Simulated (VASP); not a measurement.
Write the native input for VASP 6.6.1 that does the following.

```yaml
Task: single point
Functional: r2SCAN
Potentials_or_basis: VASP PAW PBE potentials, release 64 (Ru_pv)
Cutoff: 520 eV
k_mesh: 24 × 24 × 12
Occupations: gaussian, width 0.1 eV
Spin: no spin polarisation
Dipole_correction: no
Further_INCAR_settings: ALGO = Normal; EDIFF = 1e-06; NBANDS = 21
```

Crystal: Ru.

```xyz
2
Lattice="2.7565 0.0000 0.0000 -1.3783 2.3872 0.0000 0.0000 0.0000 4.2146" Properties=species:S:1:pos:R:3 pbc="T T T"
Ru    0.0000    1.5915    1.0537
Ru    1.3783    0.7957    3.1610
```

This cell differs from its parent crystal: biaxial strain in the a-b plane: +2.0 %.

The input as run:

POSCAR

```
Ru
1.0
    2.7565140876      0.0000000000      0.0000000000
   -1.3782570438      2.3872112257      0.0000000000
    0.0000000000      0.0000000000      4.2146489438
Ru
2
Direct
    0.3333333333      0.6666666667      0.2500000000
    0.6666666667      0.3333333333      0.7500000000
```

INCAR.step1

```
SYSTEM = Ru
ALGO = Normal ; EDIFF = 1E-4
ENCUT = 520 ; GGA = PE
ISMEAR = 0 ; LASPH = .True.
LCHARG = .False. ; LREAL = .False.
LWAVE = .True. ; NBANDS = 21
NELM = 80 ; PREC = Accurate
SIGMA = 0.1
```

INCAR.step2

```
SYSTEM = Ru
ALGO = Normal ; EDIFF = 1E-6
ENCUT = 520 ; ISIF = 2
ISMEAR = 0 ; ISTART = 1
LASPH = .True. ; LCHARG = .False.
LMIXTAU = .True. ; LREAL = .False.
LWAVE = .False. ; METAGGA = R2SCAN
NBANDS = 21 ; NELM = 80
PREC = Accurate ; SIGMA = 0.1
```

KPOINTS

```
k-points
0
Gamma
  24 24 12
  0 0 0
```

Potentials or basis: VASP PAW PBE potentials, release 64 (Ru_pv).

Launch:

```bash
$ cat potpaw_PBE.64/Ru_pv/POTCAR > POTCAR
$ cp INCAR.step1 INCAR
$ mpirun -np 1 vasp_std > vasp.out
$ cp INCAR.step2 INCAR
$ mpirun -np 1 vasp_std > vasp.out
```

Results of the run:

The pressure is -6.6 GPa and the band gap on the k mesh is zero (bands 14 and 15 overlap by 3.20 eV).

Caveat: the cell differs from its parent crystal (biaxial strain in the a-b plane: +2.0 %); the stress differs along the axes, from -11 to 2 GPa; the PAW data sets were made with another functional, which shifts forces and pressure a little.

Wall time 11 min on 1 thread of Intel(R) Xeon(R) Platinum 8259CL CPU @ 2.50GHz (Skylake/Cascade Lake) (shared host), peak memory 0.31 GiB.
